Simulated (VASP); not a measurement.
The system is DyBe2F2.

```
Dy Be F
1.0
     3.67152    0.00000    0.00000
    -1.83576    3.17963    0.00000
     0.00000    0.00000    6.15856
Dy Be F
1 2 2
Direct
  0.00000 0.00000 0.00000
  0.66667 0.33333 0.00000
  0.33333 0.66667 0.50000
  0.00000 0.00000 0.63964
  0.00000 0.00000 0.36036
```

The cell was generated, and may not be a known phase.

```yaml
Program: VASP 6.6.1
Task: relaxation of cell and atoms
Functional: PBE
Potentials_or_basis: VASP PAW PBE potentials, release 64 (Dy_3, Be, F), 4f in core
Cutoff: 600 eV
k_mesh: 6 × 6 × 4
Occupations: gaussian, width 0.1 eV
Spin: no spin polarisation
```

At the start: pressure 27.4 GPa; volume 14.38 Å³/atom.

Question: Where does the relaxation end?

Answer: Over 27 steps the energy falls by 812.4 meV/atom and the volume is 23.33 Å³/atom (+62.2 %); space group P-6m2 (No. 187, to 0.1 Å) before and after.

The path:
```
step  energy change (eV)  largest force (eV/Å)  pressure (GPa)  volume (Å³)
   1              0.0000                8.5050           27.44        71.90
   2             -3.1636                1.1787            8.05       100.63
   3             -3.1920                1.2668            7.67       102.65
   4             -3.2280                1.4675            7.09       106.76
   5             -3.2168                2.0246            6.46       115.30
   6             -3.3015                0.9938           -4.42       137.47
   7             -3.4963                0.0689           -0.12       126.72
   8             -3.6951                0.4519           -0.93       132.40
   9             -3.7181                0.6634           -1.27       134.88
  10             -3.7962                0.7556           -0.75       131.44
  11             -3.9657                1.0569            1.01       121.32
  12             -3.4499                0.1920            8.81       102.03
  13             -3.9126                1.7300            2.71       118.74
  14             -3.8648                1.7466            5.33       109.72
  15             -3.9116                1.8832            3.89       114.54
  16             -3.9286                1.7501            3.75       114.19
  17             -3.9688                1.3499            3.38       113.12
  18             -3.9961                0.4927            2.85       111.01
  19             -3.9969                0.6258            2.91       111.31
  20             -4.0090                0.5904            2.62       111.86
  21             -4.0368                0.4808            1.81       113.51
  22             -4.0583                0.2493            0.39       116.85
  23             -4.0584                0.2387            0.33       116.99
  24             -4.0594                0.2000            0.28       116.94
  25             -4.0615                0.0821            0.13       116.77
  26             -4.0607                0.1573           -0.16       116.44
  27             -4.0620                0.0063            0.02       116.65
```

Final structure:
```xyz
5
Lattice="4.5160 0.0000 0.0000 -2.2580 3.9110 0.0000 0.0000 0.0000 6.6045" Properties=species:S:1:pos:R:3 pbc="T T T"
Dy    0.0000    0.0000    0.0000
Be    2.2580    1.3037    0.0000
Be    0.0000    2.6073    3.3023
F     0.0000    0.0000    4.5239
F     0.0000    0.0000    2.0806
```

Caveat: the volume moved by over 15 % at a fixed basis, so the end points are rough; the run has no spin polarisation.

The PBE cell relaxation behind this (5 atoms in its input) took 6.8 min (wall time) on one MPI rank of AMD EPYC 9R45 (Zen 5). Command: `mpirun -np 1 vasp_std > vasp.out`. The host was shared, so the time is rough.
